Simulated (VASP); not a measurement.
A run of VASP 6.6.1:

The input INCAR:

```
SYSTEM = Hf7GeO15
  PREC = Accurate
  ENCUT = 520
  EDIFF = 1E-6
  ISMEAR = -1
  SIGMA = 0.01
  LREAL = .False.
  LASPH = .True.
  NELM = 120
  ALGO = Normal
  ISIF = 2
  LWAVE = .False.
  LCHARG = .True.
  GGA = PE
  LELF = .True.
  LVHAR = .True.
  NBANDS = 104
  NELECT = 172.0
  GGA_COMPAT = .False.
```

The input KPOINTS:

```
regular mesh
0
Gamma
  1 1 1
  0 0 0
```

Contents of POSCAR:

```
Hf7GeO15
1.0
    0.0000000000      5.0697034800      5.1017273300
    5.2943205200      0.0000000000      5.1017273300
    5.2943205200      5.0697034800      0.0000000000
Hf Ge O
7 1 15
Direct
    0.2267891156      0.0105751164      0.0252237257
    0.2411541748      0.4938827382      0.9958865994
    0.7525000141      0.9831270941      0.4890738650
    0.2237507181      0.0205513319      0.5001125276
    0.7214121806      0.5097020655     -0.0018927733
    0.2514040081      0.4923109746      0.4679615207
    0.7475676974      1.0204969837      0.9557808147
    0.6848128556      0.4947992585      0.6025370720
    0.0273448414      0.3558294179      0.0419557530
    0.5655513461      0.8077968823      0.5063269106
    0.4048141859      0.4796210632      0.6605264751
    0.8926104523      0.9984752698      0.1508761296
    0.1752316822      0.3523624504      0.3333630633
    0.6689559141      0.8481978121      0.8554552593
    0.3466301169      0.6642280215      0.1161410389
    0.8397421806      0.1975128636      0.6084845598
    0.0960267950      0.8601892219      0.4308524354
    0.5964640916      0.3688899328      0.9206404434
    0.4094555441      0.0501238648      0.1445534861
    0.8974983105      0.5401075334      0.6475559301
    0.2754097307      0.1313386880      0.6946324371
    0.0735600411      0.8103441799      0.8487437850
    0.6000031461      0.3119869063      0.3371088449
```

Potentials or basis: VASP PAW PBE potentials, release 64 (Hf_pv, Ge_d, O).

Launch:

```sh
$ cat potpaw_PBE.64/Hf_pv/POTCAR potpaw_PBE.64/Ge_d/POTCAR potpaw_PBE.64/O/POTCAR > POTCAR
$ mpirun -np 1 vasp_gam > vasp.out
```

Hardware: 1 thread of Intel(R) Xeon(R) 6975P-C (Granite Rapids), on a shared host.

Q: How long does it take, and how much memory?

A: Wall time 49 s on 1 thread of Intel(R) Xeon(R) 6975P-C (Granite Rapids) (shared host), peak memory 0.4 GiB. Counts: scf iterations 18, k points 1.
